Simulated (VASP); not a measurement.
Input of a VASP 6.6.1 run:

INCAR

```
SYSTEM = ZrO2
PREC     = Accurate       ! precision mode
ENCUT    = 600            ! plane-wave cutoff, eV
EDIFF    = 1E-6           ! SCF threshold, eV
ISMEAR   = 0              ! smearing method
SIGMA    = 0.05           ! smearing width, eV
LREAL    = .FALSE.        ! projectors in reciprocal space
LASPH    = .TRUE.         ! aspherical terms in the spheres
NELM     = 120            ! most SCF steps
ALGO     = Normal         ! electronic algorithm
ISIF     = 2              ! what is computed and relaxed
LWAVE    = .FALSE.        ! write WAVECAR
LCHARG   = .FALSE.        ! write CHGCAR
GGA      = PE             ! functional
NBANDS   = 60             ! bands
GGA_COMPAT= .FALSE.
```

File KPOINTS:

```
Automatic mesh
0
G
  4 4 4
  0 0 0
```

POSCAR

```
ZrO2
1.0
    5.3238072212      0.0000000000      0.0000000000
    0.0000000000      5.0978980562      0.0000000000
    0.0000000000      0.0000000000      5.1278543181
Zr O
4 8
Direct
    0.9693716498      0.7342334134      0.7501261717
    0.0306283502      0.2657665866      0.2501261717
    0.4693716498      0.2657665866      0.7501261717
    0.5306283502      0.7342334134      0.2501261717
    0.6354838248      0.9349092086      0.8953258825
    0.3645161752      0.0650907914      0.3953258825
    0.1354838248      0.0650907914      0.8953258825
    0.8645161752      0.9349092086      0.3953258825
    0.7739610791      0.4653604344      0.9985479458
    0.2260389209      0.5346395656      0.4985479458
    0.2739610791      0.5346395656      0.9985479458
    0.7260389209      0.4653604344      0.4985479458
```

Potentials or basis: VASP PAW PBE potentials, release 64 (Zr_sv, O).

Run with:

```bash
$ cat potpaw_PBE.64/Zr_sv/POTCAR potpaw_PBE.64/O/POTCAR > POTCAR
$ mpirun -np 1 vasp_std > vasp.out
```

Question: Predict the pressure.

Answer: 0.1 GPa.

Question: What does it give for the band gap on the k mesh?

Answer: 3.85 eV (least direct gap 3.99 eV).

Question: Predict the largest force.

Answer: 0.015 eV/Å.

Stress tensor (GPa, compression positive):
```
0.06 0.00 0.00
0.00 0.16 0.00
0.00 0.00 0.09
```

A k mesh can miss the band edges. PBE gaps usually lie below the measured ones, often by a third to a half.

Timing: the PBE single point behind this (12 atoms in its input) needed 8.7 min on one MPI rank of virtual AMD Turin. The host was shared, so the time is rough.
